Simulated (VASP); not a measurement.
# In3Se (P-6m2) in VASP: notebook, part 2 of 2

VASP 6.6.1. The steps go on from the part before.

## (3) Single point, PBE

This run uses another cell than the first one, of 35.23 Å³/atom.

File INCAR:

```
SYSTEM = In3Se
ALGO = Normal ; EDIFF = 1E-7
ENCUT = 520 ; GGA = PE
ISIF = 2 ; ISMEAR = 0
LASPH = .True. ; LCHARG = .False.
LREAL = .False. ; LWAVE = .False.
NBANDS = 30 ; NELM = 80
PREC = Accurate ; SIGMA = 0.1
```

File KPOINTS:

```
k-points
0
Gamma
  12 12 6
  0 0 0
```

File POSCAR:

```
In3Se
1.0
    4.2688065772      0.0000000000      0.0000000000
   -2.1344032886      3.6968949397      0.0000000000
    0.0000000000      0.0000000000      8.9290856845
In Se
3 1
Direct
    0.0000000000      0.0000000000      0.2827127075
    0.0000000000      0.0000000000      0.7172872925
    0.6666666667      0.3333333333      0.5000000000
    0.0000000000      0.0000000000      0.0000000000
```

Potentials or basis: VASP PAW PBE potentials, release 64 (In_d, Se).

On the command line:

```bash
$ cat potpaw_PBE.64/In_d/POTCAR potpaw_PBE.64/Se/POTCAR > POTCAR
$ mpirun -np 1 vasp_std > vasp.out
```

OUTCAR:

```text
SYSTEM = In3Se
   EDIFF = 1E-7
   ENCUT = 520
   GGA = PE
   ISIF = 2
   ISMEAR = 0
   LASPH = .True.
   LREAL = .False.
   NELM = 80
   PREC = Accurate

 ion  position               nearest neighbor table
   1  0.000  0.000  0.283-   4 2.52   3 3.14   3 3.14   3 3.14   2 3.88
   2  0.000  0.000  0.717-   4 2.52   3 3.14   3 3.14   3 3.14   1 3.88
   3  0.667  0.333  0.500-   1 3.14   2 3.14   1 3.14   2 3.14   1 3.14   2 3.14
   4  0.000  0.000  0.000-   1 2.52   2 2.52

  LATTYP: Found a hexagonal cell.
 ALAT       =     4.2688065772
 C/A-ratio  =     2.0917053802

  Lattice vectors:

 A1 = (   4.2688065772,   0.0000000000,   0.0000000000)
 A2 = (  -2.1344032886,   3.6968949397,   0.0000000000)
 A3 = (   0.0000000000,   0.0000000000,   8.9290856845)

Analysis of symmetry for initial positions (statically):
=====================================================================
 Subroutine PRICEL returns:
 Original cell was already a primitive cell.

 Routine SETGRP: Setting up the symmetry group for a
 hexagonal supercell.

 Subroutine GETGRP returns: Found 12 space group operations
 (whereof 12 operations were pure point group operations)
 out of a pool of 24 trial point group operations.

The static configuration has the point symmetry D_3h.

Analysis of symmetry for dynamics (positions and initial velocities):
=====================================================================
 Subroutine PRICEL returns:
 Original cell was already a primitive cell.

 Routine SETGRP: Setting up the symmetry group for a
 hexagonal supercell.

 Subroutine GETGRP returns: Found 12 space group operations
 (whereof 12 operations were pure point group operations)
 out of a pool of 24 trial point group operations.

The dynamic configuration has the point symmetry D_3h.

 Subroutine INISYM returns: Found 12 space group operations
 (whereof 12 operations are pure point group operations),
 and found     1 'primitive' translations

----------------------------------------------------------------------------------------

                                     Primitive cell

  volume of cell :     140.9128

  direct lattice vectors                    reciprocal lattice vectors
     4.268806577  0.000000000  0.000000000     0.234257510  0.135248637  0.000000000
    -2.134403289  3.696894940  0.000000000     0.000000000  0.270497273  0.000000000
     0.000000000  0.000000000  8.929085685     0.000000000  0.000000000  0.111993550

  length of vectors
     4.268806577  4.268806577  8.929085685     0.270497273  0.270497273  0.111993550

  position of ions in fractional coordinates (direct lattice)
     0.000000000  0.000000000  0.282712707
     0.000000000  0.000000000  0.717287293
     0.666666667  0.333333333  0.500000000
     0.000000000  0.000000000  0.000000000

  ion indices of the primitive-cell ions
   primitive index   ion index
                 1           1
                 2           2
                 3           3
                 4           4

----------------------------------------------------------------------------------------

 KPOINTS: k-points

Automatic generation of k-mesh.
 Grid dimensions read from file:
 generate k-points for:   12   12    6

 Generating k-lattice:

  Cartesian coordinates                     Fractional coordinates (reciprocal lattice)
     0.019521459  0.011270720  0.000000000     0.083333333  0.000000000  0.000000000
     0.000000000  0.022541439  0.000000000     0.000000000  0.083333333  0.000000000
     0.000000000  0.000000000  0.018665592     0.000000000  0.000000000  0.166666667

  Length of vectors
     0.022541439  0.022541439  0.018665592

  Shift w.r.t. Gamma in fractional coordinates (k-lattice)
     0.000000000  0.000000000  0.000000000

 Subroutine IBZKPT returns following result:
 ===========================================

 Found     76 irreducible k-points:

 Following reciprocal coordinates:
            Coordinates               Weight
  0.000000  0.000000  0.000000      1.000000
  0.083333 -0.000000  0.000000      6.000000
  0.166667 -0.000000  0.000000      6.000000
  0.250000  0.000000  0.000000      6.000000
  0.333333  0.000000  0.000000      6.000000
  0.416667 -0.000000  0.000000      6.000000
[... 16 lines left out ...]
  0.250000  0.000000  0.166667     12.000000
  0.333333  0.000000  0.166667     12.000000
 [... further k-points ...]
   k-points           NKPTS =     76   k-points in BZ     NKDIM =     76   number of bands    NBANDS=     30
   number of dos      NEDOS =    301   number of ions     NIONS =      4
   total plane-waves  NPLWV =  71680
   dimension x,y,z NGX =    32 NGY =   32 NGZ =   70
   dimension x,y,z NGXF=    64 NGYF=   64 NGZF=  140
   ions per type =               3   1
   NGX,Y,Z   is equivalent  to a cutoff of  12.46, 12.46, 13.03 a.u.
   NGXF,Y,Z  is equivalent  to a cutoff of  24.92, 24.92, 26.07 a.u.
 SYSTEM =  In3Se
   PREC   = accura    normal or accurate (medium, high low for compatibility)
   ISTART =      0    job   : 0-new  1-cont  2-samecut
   ICHARG =      2    charge: 1-file 2-atom 10-const
   ISPIN  =      1    spin polarized calculation?
   LNONCOLLINEAR =      F non collinear calculations
   LSORBIT =      F    spin-orbit coupling
   LASPH  =      T    aspherical Exc in radial PAW
   ENCUT  =  520.0 eV  38.22 Ry    6.18 a.u.   7.94  7.94 16.60*2*pi/ulx,y,z
   NELM   =     80;   NELMIN=  2; NELMDL= -5     # of ELM steps
   EDIFF  = 0.1E-06   stopping-criterion for ELM
   LREAL  =      F    real-space projection
   EDIFFG = 0.1E-05   stopping-criterion for IOM
   NSW    =      0    number of steps for IOM
   IBRION =     -1    ionic relax: 0-MD 1-quasi-New 2-CG
   NFREE  =      0    steps in history (QN), initial steepest desc. (CG)
   ISIF   =      2    stress and relaxation
   ISYM   =      2    0-nonsym 1-usesym 2-fastsym
   POTIM  = 0.5000    time-step for ionic-motion
   TEBEG  =    0.0;   TEEND  =   0.0 temperature during run
   PSTRESS=    0.0 pullay stress
   NELECT =      45.0000    total number of electrons
   NUPDOWN=      -1.0000    fix difference up-down
   EMIN   =  10.00;   EMAX   =-10.00  energy-range for DOS
   EFERMI =   0.00;   METHOD = LEGACY
   ISMEAR =     0;   SIGMA  =   0.10  broadening in eV -4-tet -1-fermi 0-gaus
   EFERMI_NEDOS =   21; number of points for ismear=-14 and -15
   IALGO  =     38    algorithm
   IMIX   =      4    mixing-type and parameters
     AMIX     =   0.40;   BMIX     =  1.00
     AMIX_MAG =   1.60;   BMIX_MAG =  1.00
  volume/ion in A,a.u.               =      35.23       237.73
  Fermi-wavevector in a.u.,A,eV,Ry     =   1.118997  2.114597 17.036585  1.252154
  Thomas-Fermi vector in A             =   2.255632
   LORBIT       =      0    0 simple, 1 ext, 2 COOP (PROOUT), +10 PAW based schemes
   GGA     = PE    functional components
   LHFCALC =     F    Hartree Fock is set to
   AEXX    =    0.0000 exact exchange contribution
   IVDW    =     0    specifies the selected vdW correction
   LEPSILON=     F    determine dielectric tensor
   LRPA    =     F    only Hartree local field effects (RPA)
 non-spin polarized calculation
 Gauss-broadening in eV      SIGMA  =   0.10
  energy-cutoff  :      520.00
  volume of cell :      140.91
 maximum number of plane-waves:      3828
 NGX is ok and might be reduce to    32

 number of electron      44.9999989 magnetization

 Free energy of the ion-electron system (eV)
  ---------------------------------------------------
  ext. energy  EPLUGINS =         0.00000000
  ---------------------------------------------------
  free energy    TOTEN  =       -10.59929610 eV

  energy without entropy =      -10.58624085  energy(sigma->0) =      -10.59276847

 E-fermi :   3.2180     XC(G=0):  -8.4172

 val. band max:        3.2173714958   @ k =   0.3333   0.1667   0.1667
 cond. band min:       3.2326670791   @ k =   0.2500   0.2500   0.1667
 fundamental gap:      0.0152955833
 Fermi energy:         3.2180138893

 k-point     1 :       0.0000    0.0000    0.0000
  band No.  band energies     occupation
      1     -11.5156      2.00000
      2     -11.4575      2.00000
      3     -11.4575      2.00000
      4     -11.4145      2.00000
      5     -11.4145      2.00000
      6     -11.2585      2.00000
[... 781 lines left out ...]
     29       8.8032      0.00000
     30       9.7550      0.00000

 [... further k-points ...]

------------------------ aborting loop because EDIFF is reached ----------------------------------------

  FORCE on cell =-STRESS in cart. coord.  units (eV):
  Direction    XX          YY          ZZ          XY          YZ          ZX
  --------------------------------------------------------------------------------------
  -------------------------------------------------------------------------------------
  Total       -0.0341649     -0.0341649      0.0121046      0.0000000      0.0000000      0.0000000
  in kB       -0.3884546     -0.3884546      0.1376289      0.0000000      0.0000000      0.0000000
  external PRESSURE =      -0.2130934 kB  Pullay stress =       0.0000000 kB

 VOLUME and BASIS-vectors are now :
 -----------------------------------------------------------------------------
  energy-cutoff  :      520.00
  volume of cell :      140.91
      direct lattice vectors                 reciprocal lattice vectors
     4.268806577  0.000000000  0.000000000     0.234257510  0.135248637  0.000000000
    -2.134403289  3.696894940  0.000000000     0.000000000  0.270497273  0.000000000
     0.000000000  0.000000000  8.929085685     0.000000000  0.000000000  0.111993550

 POSITION                                       TOTAL-FORCE (eV/Angst)
 -----------------------------------------------------------------------------------
      0.00000      0.00000      2.52437         0.000000      0.000000      0.006235
      0.00000      0.00000      6.40472         0.000000     -0.000000     -0.006235
      2.13440      1.23230      4.46454        -0.000000      0.000000      0.000000
      0.00000      0.00000      0.00000        -0.000000     -0.000000      0.000000
 -----------------------------------------------------------------------------------
    total drift:                                0.000000     -0.000000      0.000000

  FREE ENERGIE OF THE ION-ELECTRON SYSTEM (eV)
  ---------------------------------------------------
  free  energy   TOTEN  =       -10.5992961016 eV

  energy  without entropy=      -10.5862408461  energy(sigma->0) =      -10.59276847
```

OSZICAR:

```text
N       E                     dE             d eps       ncg     rms          rms(c)
DAV:   1     0.402611658725E+03    0.40261E+03   -0.21039E+04  4560   0.172E+03
DAV:   2     0.312520274418E+02   -0.37136E+03   -0.36256E+03  4614   0.427E+02
DAV:   3    -0.943511563716E+01   -0.40687E+02   -0.39565E+02  5758   0.158E+02
DAV:   4    -0.113148931476E+02   -0.18798E+01   -0.18744E+01  5298   0.373E+01
DAV:   5    -0.113963394569E+02   -0.81446E-01   -0.81437E-01  6578   0.703E+00    0.541E+00
DAV:   6    -0.106236868506E+02    0.77265E+00   -0.15687E+00  7514   0.119E+01    0.289E+00
DAV:   7    -0.106089700437E+02    0.14717E-01   -0.53195E-01  6658   0.414E+00    0.117E+00
DAV:   8    -0.106202777346E+02   -0.11308E-01   -0.25662E-01  6434   0.304E+00    0.683E-01
DAV:   9    -0.105990445702E+02    0.21233E-01   -0.70509E-02  6776   0.143E+00    0.214E-01
DAV:  10    -0.105991194783E+02   -0.74908E-04   -0.76288E-03  6094   0.641E-01    0.159E-01
DAV:  11    -0.105994596938E+02   -0.34022E-03   -0.90433E-04  6354   0.321E-01    0.968E-02
DAV:  12    -0.105993157545E+02    0.14394E-03   -0.18421E-03  6214   0.214E-01    0.317E-02
DAV:  13    -0.105992955573E+02    0.20197E-04   -0.16693E-04  6036   0.720E-02    0.278E-02
DAV:  14    -0.105992957871E+02   -0.22984E-06   -0.35895E-05  7116   0.509E-02    0.204E-02
DAV:  15    -0.105992959007E+02   -0.11363E-06   -0.65433E-06  6892   0.194E-02    0.433E-03
DAV:  16    -0.105992961342E+02   -0.23351E-06   -0.12244E-06  5186   0.110E-02    0.335E-03
DAV:  17    -0.105992961016E+02    0.32607E-07   -0.34135E-07  4042   0.675E-03
   1 F= -.10599296E+02 E0= -.10592768E+02  d E =-.130553E-01
```

stdout:

```text
POSCAR found type information on POSCAR InSe
 POSCAR found :  2 types and       4 ions
 scaLAPACK will be used
 LDA part: xc-table for (Slater+PW92), standard interpolation
 POSCAR, INCAR and KPOINTS ok, starting setup
 FFT: planning ... GRIDC
 FFT: planning ... GRID_SOFT
 FFT: planning ... GRID
 WAVECAR not read
 entering main loop
```

Run time: 7 min. Hardware: 1 thread of Intel Xeon 8259CL, shared host; peak memory 0.43 GiB.

Results:

* Free energy: -10.5993 eV
* Pressure: 0.0 GPa
* Largest force: 0.006 eV/Å
* Band gap on the k mesh: zero (an odd number of electrons rules out a gap without spin polarisation)

Forces in eV/Å, atoms in the order of the input:
```
In   0.000  0.000  0.006
In   0.000  0.000 -0.006
In   0.000  0.000  0.000
Se   0.000  0.000  0.000
```

Caveat: spin-orbit coupling is left out, which moves the levels of the heavy elements.

The gap in the log of VASP goes by the Fermi energy; the results here count the filled bands.